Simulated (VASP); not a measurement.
# As in VASP: single point with revPBE+D3(BJ)

Aim: the single point of As with revPBE+D3(BJ).

Program: VASP 6.6.1. These are calculated values, not measurements. Logs are shortened: lines on timing, memory, paths and dates and some standing lists are left out, and cuts for length are marked.

## Step 1: The cell of the first run

The cell holds a slab with vacuum, 2 atoms: a = 3.600 Å, b = 3.600 Å, c = 22.500 Å, α = 90.00°, β = 90.00°, γ = 120.00°.

## Step 2: Single point, revPBE+D3(BJ)

The input, INCAR:

```
ALGO     = Normal         # electronic algorithm
DIPOL    = 0.5 0.5 0.619
EDIFF    = 1E-6           # SCF threshold, eV
ENCUT    = 400            # plane-wave cutoff, eV
GGA      = RE             # functional
GGA_COMPAT= F            
IDIPOL   = 3            
ISIF     = 2              # what is computed and relaxed
ISMEAR   = 0              # smearing method
IVDW     = 12             # dispersion correction
LASPH    = T              # aspherical terms in the spheres
LCHARG   = F              # write CHGCAR
LDIPOL   = T            
LREAL    = F              # projectors in reciprocal space
LWAVE    = F              # write WAVECAR
NBANDS   = 12             # bands
NELM     = 120            # most SCF steps
NELMDL   = -8           
PREC     = Accurate       # precision mode
SIGMA    = 0.04           # smearing width, eV
```

The input, KPOINTS:

```
k-points
0
Gamma
  12 12 1
```

The input, POSCAR:

```
As
1.0
    3.5998290727      0.0000000000      0.0000000000
   -1.7999145364      3.1175434262      0.0000000000
    0.0000000000      0.0000000000     22.5000000000
As
2
Direct
    0.3333333333      0.6666666667      0.5887714520
    0.0000000000      0.0000000000      0.6501013586
```

Potentials or basis: VASP PAW PBE potentials, release 64 (As).

Command:

```
> cat potpaw_PBE.64/As/POTCAR > POTCAR
> mpirun -np 1 vasp_std > vasp.out
```

OUTCAR:

```text
EDIFF = 1E-6
   ENCUT = 400
   GGA = RE
   ISIF = 2
   ISMEAR = 0
   IVDW = 12
   LASPH = T
   LREAL = F
   NELM = 120
   NELMDL = -8
   PREC = Accurate
 IVDW          = 12

 ion  position               nearest neighbor table
   1  0.333  0.667  0.589-   2 2.49   2 2.49   2 2.49
   2  0.000  0.000  0.650-   1 2.49   1 2.49   1 2.49

  LATTYP: Found a hexagonal cell.
 ALAT       =     3.5998290727
 C/A-ratio  =     6.2502967629

  Lattice vectors:

 A1 = (   3.5998290727,   0.0000000000,   0.0000000000)
 A2 = (  -1.7999145364,   3.1175434262,   0.0000000000)
 A3 = (   0.0000000000,   0.0000000000,  22.5000000000)

Analysis of symmetry for initial positions (statically):
=====================================================================
 Subroutine PRICEL returns:
 Original cell was already a primitive cell.

 Routine SETGRP: Setting up the symmetry group for a
 hexagonal supercell.

 Subroutine GETGRP returns: Found 12 space group operations
 (whereof  6 operations were pure point group operations)
 out of a pool of 24 trial point group operations.

The static configuration has the point symmetry C_3v.
 The point group associated with its full space group is D_3d.

Analysis of symmetry for dynamics (positions and initial velocities):
=====================================================================
 Subroutine PRICEL returns:
 Original cell was already a primitive cell.

 Routine SETGRP: Setting up the symmetry group for a
 hexagonal supercell.

 Subroutine GETGRP returns: Found 12 space group operations
 (whereof  6 operations were pure point group operations)
 out of a pool of 24 trial point group operations.

The dynamic configuration has the point symmetry C_3v.
 The point group associated with its full space group is D_3d.

 Subroutine INISYM returns: Found 12 space group operations
 (whereof  6 operations are pure point group operations),
 and found     1 'primitive' translations

----------------------------------------------------------------------------------------

                                     Primitive cell

  volume of cell :     252.5090

  direct lattice vectors                    reciprocal lattice vectors
     3.599829073  0.000000000  0.000000000     0.277790967  0.160382690  0.000000000
    -1.799914536  3.117543426  0.000000000     0.000000000  0.320765379  0.000000000
     0.000000000  0.000000000 22.500000000     0.000000000  0.000000000  0.044444444

  length of vectors
     3.599829073  3.599829073 22.500000000     0.320765379  0.320765379  0.044444444

  position of ions in fractional coordinates (direct lattice)
     0.333333333  0.666666667  0.588771452
     0.000000000  0.000000000  0.650101359

  ion indices of the primitive-cell ions
   primitive index   ion index
                 1           1
                 2           2

----------------------------------------------------------------------------------------

 KPOINTS: k-points

Automatic generation of k-mesh.
 Grid dimensions read from file:
 generate k-points for:   12   12    1

 Generating k-lattice:

  Cartesian coordinates                     Fractional coordinates (reciprocal lattice)
     0.023149247  0.013365224  0.000000000     0.083333333 -0.000000000  0.000000000
     0.000000000  0.026730448  0.000000000     0.000000000  0.083333333  0.000000000
     0.000000000  0.000000000  0.044444444     0.000000000  0.000000000  1.000000000

  Length of vectors
     0.026730448  0.026730448  0.044444444

  Shift w.r.t. Gamma in fractional coordinates (k-lattice)
     0.000000000  0.000000000  0.000000000

 Subroutine IBZKPT returns following result:
 ===========================================

 Found     19 irreducible k-points:

 Following reciprocal coordinates:
            Coordinates               Weight
  0.000000  0.000000  0.000000      1.000000
  0.083333  0.000000  0.000000      6.000000
  0.166667  0.000000  0.000000      6.000000
  0.250000  0.000000  0.000000      6.000000
  0.333333  0.000000  0.000000      6.000000
  0.416667  0.000000  0.000000      6.000000
[... 11 lines left out ...]
  0.333333  0.250000  0.000000     12.000000
  0.333333  0.333333  0.000000      2.000000
   k-points           NKPTS =     19   k-points in BZ     NKDIM =     19   number of bands    NBANDS=     12
   number of dos      NEDOS =    301   number of ions     NIONS =      2
   total plane-waves  NPLWV =  86400
   dimension x,y,z NGX =    24 NGY =   24 NGZ =  150
   dimension x,y,z NGXF=    48 NGYF=   48 NGZF=  300
   ions per type =               2
   NGX,Y,Z   is equivalent  to a cutoff of  11.08, 11.08, 11.08 a.u.
   NGXF,Y,Z  is equivalent  to a cutoff of  22.17, 22.17, 22.17 a.u.
 SYSTEM =  unknown system
   PREC   = accura    normal or accurate (medium, high low for compatibility)
   ISTART =      0    job   : 0-new  1-cont  2-samecut
   ICHARG =      2    charge: 1-file 2-atom 10-const
   ISPIN  =      1    spin polarized calculation?
   LNONCOLLINEAR =      F non collinear calculations
   LSORBIT =      F    spin-orbit coupling
   LASPH  =      T    aspherical Exc in radial PAW
   ENCUT  =  400.0 eV  29.40 Ry    5.42 a.u.   5.87  5.87 36.69*2*pi/ulx,y,z
   NELM   =    120;   NELMIN=  2; NELMDL= -8     # of ELM steps
   EDIFF  = 0.1E-05   stopping-criterion for ELM
   LREAL  =      F    real-space projection
   EDIFFG = 0.1E-04   stopping-criterion for IOM
   NSW    =      0    number of steps for IOM
   IBRION =     -1    ionic relax: 0-MD 1-quasi-New 2-CG
   NFREE  =      0    steps in history (QN), initial steepest desc. (CG)
   ISIF   =      2    stress and relaxation
   ISYM   =      2    0-nonsym 1-usesym 2-fastsym
   POTIM  = 0.5000    time-step for ionic-motion
   TEBEG  =    0.0;   TEEND  =   0.0 temperature during run
   PSTRESS=    0.0 pullay stress
   NELECT =      10.0000    total number of electrons
   NUPDOWN=      -1.0000    fix difference up-down
   EMIN   =  10.00;   EMAX   =-10.00  energy-range for DOS
   EFERMI =   0.00;   METHOD = LEGACY
   ISMEAR =     0;   SIGMA  =   0.04  broadening in eV -4-tet -1-fermi 0-gaus
   EFERMI_NEDOS =   21; number of points for ismear=-14 and -15
   IALGO  =     38    algorithm
   IMIX   =      4    mixing-type and parameters
     AMIX     =   0.40;   BMIX     =  1.00
     AMIX_MAG =   1.60;   BMIX_MAG =  1.00
  volume/ion in A,a.u.               =     126.25       852.01
  Fermi-wavevector in a.u.,A,eV,Ry     =   0.558019  1.054504  4.236657  0.311386
  Thomas-Fermi vector in A             =   1.592863
   LORBIT       =      0    0 simple, 1 ext, 2 COOP (PROOUT), +10 PAW based schemes
   GGA     = RE    functional components
   LHFCALC =     F    Hartree Fock is set to
   AEXX    =    0.0000 exact exchange contribution
   IVDW    =    12    specifies the selected vdW correction
   LEPSILON=     F    determine dielectric tensor
   LRPA    =     F    only Hartree local field effects (RPA)
 non-spin polarized calculation
 Gauss-broadening in eV      SIGMA  =   0.04
  energy-cutoff  :      400.00
  volume of cell :      252.51
 maximum number of plane-waves:      4612
 NGX is ok and might be reduce to    24

 number of electron      10.0000000 magnetization

 dipolmoment           0.000000      0.000000     -0.000000 electrons x Angstroem

 number of electron       9.9999997 magnetization

 dipolmoment           0.000000      0.000000      0.000002 electrons x Angstroem

 Free energy of the ion-electron system (eV)
  ---------------------------------------------------
  ext. energy  EPLUGINS =         0.00000000
  ---------------------------------------------------
  free energy    TOTEN  =        -8.83500629 eV

  energy without entropy =       -8.83500629  energy(sigma->0) =       -8.83500629

 E-fermi :  -3.4882     XC(G=0):  -2.3240

 val. band max:       -3.6767536770   @ k =   0.0000   0.0000   0.0000
 cond. band min:      -1.9543453085   @ k =   0.3333   0.0000   0.0000
 fundamental gap:      1.7224083685
 Fermi energy:        -3.4882389097

 k-point     1 :       0.0000    0.0000    0.0000
  band No.  band energies     occupation
      1     -17.1516      2.00000
      2     -10.7228      2.00000
      3      -4.1137      2.00000
      4      -3.6768      2.00000
      5      -3.6768      2.00000
      6      -1.6397      0.00000
      7      -0.1177      0.00000
      8      -0.1177      0.00000
      9       1.1469      0.00000
     10       1.3494      0.00000
     11       1.9785      0.00000
     12       2.4207      0.00000

 k-point     2 :       0.0833    0.0000    0.0000
  band No.  band energies     occupation
      1     -17.0589      2.00000
      2     -10.7111      2.00000
      3      -4.5618      2.00000
      4      -4.0714      2.00000
      5      -3.8839      2.00000
      6      -1.0258      0.00000
      7      -0.2097      0.00000
      8       0.0991      0.00000
      9       1.2763      0.00000
     10       1.4599      0.00000
     11       2.0852      0.00000
     12       2.5317      0.00000

 k-point     3 :       0.1667    0.0000    0.0000
  band No.  band energies     occupation
      1     -16.7835      2.00000
      2     -10.7255      2.00000
      3      -5.8784      2.00000
      4      -4.3435      2.00000
      5      -3.9840      2.00000
      6      -1.3327      0.00000
      7       0.5048      0.00000
      8       0.5301      0.00000
      9       1.6123      0.00000
     10       1.8035      0.00000
     11       2.3982      0.00000
     12       2.8487      0.00000
[... 211 lines left out ...]
 k-point    18 :       0.3333    0.2500    0.0000
  band No.  band energies     occupation
      1     -14.2139      2.00000
      2     -12.9783      2.00000
      3      -7.8035      2.00000
      4      -6.0732      2.00000
      5      -5.1560      2.00000
      6      -1.2890      0.00000
      7       0.5715      0.00000
      8       1.1277      0.00000
      9       4.1464      0.00000
     10       4.8088      0.00000
     11       4.9203      0.00000
     12       5.3754      0.00000

 k-point    19 :       0.3333    0.3333    0.0000
  band No.  band energies     occupation
      1     -13.5811      2.00000
      2     -13.5811      2.00000
      3      -8.0364      2.00000
      4      -5.5954      2.00000
      5      -5.5954      2.00000
      6      -1.5303      0.00000
      7       1.0472      0.00000
      8       1.0472      0.00000
      9       4.5686      0.00000
     10       5.3324      0.00000
     11       5.3325      0.00000
     12       6.0673      0.00000

------------------------ aborting loop because EDIFF is reached ----------------------------------------

 vacuum level on the upper side and lower side of the slab       (xc-potential included)        -0.006        -0.006

 Edisp (eV)   -0.85087

 E8    (eV) :    -0.6114

  FORCE on cell =-STRESS in cart. coord.  units (eV):
  Direction    XX          YY          ZZ          XY          YZ          ZX
  --------------------------------------------------------------------------------------
  -------------------------------------------------------------------------------------
  Total      -0.26611    -0.26611     0.37512     0.00000    -0.00000    -0.00000
  in kB      -1.68849    -1.68849     2.38015     0.00000    -0.00000    -0.00000
  external pressure =       -0.33 kB  Pullay stress =        0.00 kB

 VOLUME and BASIS-vectors are now :
 -----------------------------------------------------------------------------
  energy-cutoff  :      400.00
  volume of cell :      252.51
      direct lattice vectors                 reciprocal lattice vectors
     3.599829073  0.000000000  0.000000000     0.277790967  0.160382690  0.000000000
    -1.799914536  3.117543426  0.000000000     0.000000000  0.320765379  0.000000000
     0.000000000  0.000000000 22.500000000     0.000000000  0.000000000  0.044444444

 POSITION                                       TOTAL-FORCE (eV/Angst)
 -----------------------------------------------------------------------------------
     -0.00000      2.07836     13.24736         0.000000      0.000000     -0.277122
      0.00000      0.00000     14.62728        -0.000000     -0.000000      0.277122
 -----------------------------------------------------------------------------------
    total drift:                                0.000000     -0.000000      0.000016

  FREE ENERGIE OF THE ION-ELECTRON SYSTEM (eV)
  ---------------------------------------------------
  free  energy   TOTEN  =        -9.6858738757 eV

  energy  without entropy=       -9.6858738757  energy(sigma->0) =       -9.68587388

 vacuum level on the upper side and lower side of the slab         1.661         1.660
```

It took 77 s on 1 thread of Intel Xeon (Emerald Rapids), shared host; peak memory 0.28 GiB.

What came out:

```yaml
Free_energy: -9.6859 eV
Largest_force: 0.277 eV/Å
Band_gap_on_the_k_mesh: 1.72 eV (least direct gap 2.04 eV)
Dispersion_energy_per_atom: -0.425 eV
```

Forces on the atoms (eV/Å):
```
As   0.000  0.000 -0.277
As   0.000  0.000  0.277
```

Levels at points of the mesh, in eV from the valence-band top:
| k point | band 2 | band 3 | band 4 | band 5 | band 6 | band 7 | band 8 | band 9 |
| --- | --- | --- | --- | --- | --- | --- | --- | --- |
| (0.00, 0.00, 0.00) | -7.05 | -0.44 | 0.00 | 0.00 | 2.04 | 3.56 | 3.56 | 4.82 |
| (0.50, 0.00, 0.00) | -9.07 | -3.34 | -1.89 | -1.49 | 2.04 | 3.30 | 4.64 | 6.42 |

Caveat: the PAW data sets were made with another functional, which shifts forces and pressure a little.
